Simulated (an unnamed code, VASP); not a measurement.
One calculation of CsCl, two programs

```xyz
2
Lattice="4.1368 0.0000 0.0000 0.0000 4.1368 0.0000 0.0000 0.0000 4.1368" Properties=species:S:1:pos:R:3 pbc="T T T"
Cs    0.0000    0.0000    0.0000
Cl    2.0684    2.0684    2.0684
```

Alike in both runs: task single point; functional PBE; k mesh 6 × 6 × 6; non-collinear spin, spin-orbit coupling.

```csv
,VASP,unnamed code
version,VASP 6.6.1,unnamed code
potentials or method,"VASP PAW PBE potentials, release 64 (Cs_sv, Cl)","plane waves, PAW"
plane-wave cutoff (eV),500,420
occupations,"gaussian, width 0.01 eV",fixed
valence electrons in the cell,16,16
```

|  | VASP | unnamed code | unnamed code less VASP |
| --- | --- | --- | --- |
| pressure (GPa) | 0.8 | 0.8 | -0.02 |

Time and hardware:

- unnamed code: 38 s of wall time on 1 NVIDIA H100 GPU, with 2 threads of an AMD EPYC 7R13 (Zen 3).

Each time is that of a single run on a shared host, so it is rough. A run may also have computed things that aren't shown. The unnamed code was a development build.
